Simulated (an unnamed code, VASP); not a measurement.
# MgS in VASP and in the unnamed code

INCAR

```
SYSTEM = MgS
  PREC = Accurate
  ENCUT = 520
  EDIFF = 1E-6
  ISMEAR = -1
  SIGMA = 0.02
  LREAL = .FALSE.
  LASPH = .TRUE.
  NELM = 60
  ALGO = Normal
  ISIF = 2
  LWAVE = .FALSE.
  LCHARG = .TRUE.
  GGA = PE
  LELF = .TRUE.
  LVHAR = .TRUE.
  NBANDS = 11
```

Contents of KPOINTS:

```
regular mesh
0
G
  8 8 8
  0 0 0
```

POSCAR

```
MgS
1.0
    0.0000000000      2.8308768389      2.8308768389
    2.7932261770      0.0000000000      2.8308768389
    2.7932261770      2.8308768389      0.0000000000
Mg S
1 1
Direct
    0.0000000000      0.0000000000      0.0000000000
    0.2500000000      0.2500000000      0.2500000000
```

Input for the unnamed code:

```yaml
crystal:
  lattice:
    - [0.0, 2.8308768389, 2.8308768389]
    - [2.793226177, 0.0, 2.8308768389]
    - [2.793226177, 2.8308768389, 0.0]
  atoms:
    - { symbol: Mg, position: [0.0, 0.0, 0.0] }
    - { symbol: S, position: [0.25, 0.25, 0.25] }
kpoints:
  mp_grid: { grid: [8, 8, 8] }
  band_path:
    path:
      - [0.0, 0.0, 0.0]
      - [-0.5, -0.5, 0.0]
      - [-0.375, -0.375, 0.25]
      - [-0.375, 0.0, 0.375]
      - [0.0, 0.0, 0.5]
      - [-0.5, -0.25, 0.25]
    npoints: 1
hamiltonian:
  xc: pbe
scf:
  occupations: { method: fermi_dirac, width: 0.02 }
  n_extra_bands: 4
output:
  forces: true
  stress: true
  eigenvalues: true
```

Change from the starting cell: uniaxial_x strain -1.3%.

Alike in both runs: task single point; functional PBE; k mesh 8 × 8 × 8; occupations fermi-dirac, width 0.02 eV; no spin polarisation.

|  | VASP | unnamed code |
| --- | --- | --- |
| version | VASP 6.6.1 | unnamed code |
| potentials or method | VASP PAW PBE potentials, release 64 (Mg, S) | plane waves, PAW |
| plane-wave cutoff (eV) | 520 | 420 |
| valence electrons in the cell | 8 | 16 |

```csv
,VASP,unnamed code,unnamed code less VASP
gap on the k mesh at the Fermi level (eV),3.50,3.51,+0.007
pressure (GPa),1.7,1.9,+0.15
"traceless stress, the component that is largest in VASP (GPa)",0.17,0.17,-0.002
```

VASP's potentials hold 8 valence electrons a cell and the unnamed code's 16, so a difference there can come from the potentials and not from the codes.
